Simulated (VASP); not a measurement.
SrHfSn3: single point with PBE

SrHfSn3:

```
Sr Hf Sn
1.0
     5.54615    0.00000    0.00000
     0.00000    5.54615    0.00000
     0.00000    0.00000    5.54615
Sr Hf Sn
1 1 3
Direct
  0.00000 0.00000 0.00000
  0.50000 0.50000 0.50000
  0.00000 0.50000 0.50000
  0.50000 0.00000 0.50000
  0.50000 0.50000 0.00000
```

```yaml
Program: VASP 6.6.1
Task: single point
Functional: PBE
Potentials_or_basis: VASP PAW PBE potentials, release 64 (Sr_sv, Hf_pv, Sn_d)
Cutoff: 500 eV
k_mesh: 8 × 8 × 8
Occupations: gaussian, width 0.1 eV
Spin: no spin polarisation
Dipole_correction: no
Further_INCAR_settings: ALGO = Normal; EDIFF = 1e-06; NBANDS = 39
```

| Quantity | Value |
| --- | --- |
| Pressure | -0.1 GPa |
| Band gap on the k mesh | zero (bands 31 and 32 overlap by 1.33 eV) |

Levels at points of the mesh, in eV from the Fermi level:
| k point | band 28 | band 29 | band 30 | band 31 | band 32 | band 33 | band 34 | band 35 |
| --- | --- | --- | --- | --- | --- | --- | --- | --- |
| (0.00, 0.00, 0.00) | -2.17 | 0.60 | 0.60 | 0.60 | 0.81 | 0.98 | 0.98 | 0.98 |
| (0.50, 0.00, 0.00) | -1.74 | -1.32 | -1.32 | -1.00 | -0.73 | 0.83 | 1.71 | 1.71 |
| (0.50, 0.50, 0.00) | -1.48 | -1.48 | -1.41 | -0.43 | -0.23 | -0.23 | 2.13 | 2.26 |
| (0.50, 0.50, 0.50) | -2.98 | -2.98 | -1.39 | -1.39 | 0.71 | 2.77 | 2.77 | 2.77 |

Wall time 4.1 min on 1 thread of Intel Xeon 8481C, with other jobs on the host, peak memory 0.38 GiB.

Caveat: spin-orbit coupling is left out, which moves the levels of the heavy elements.
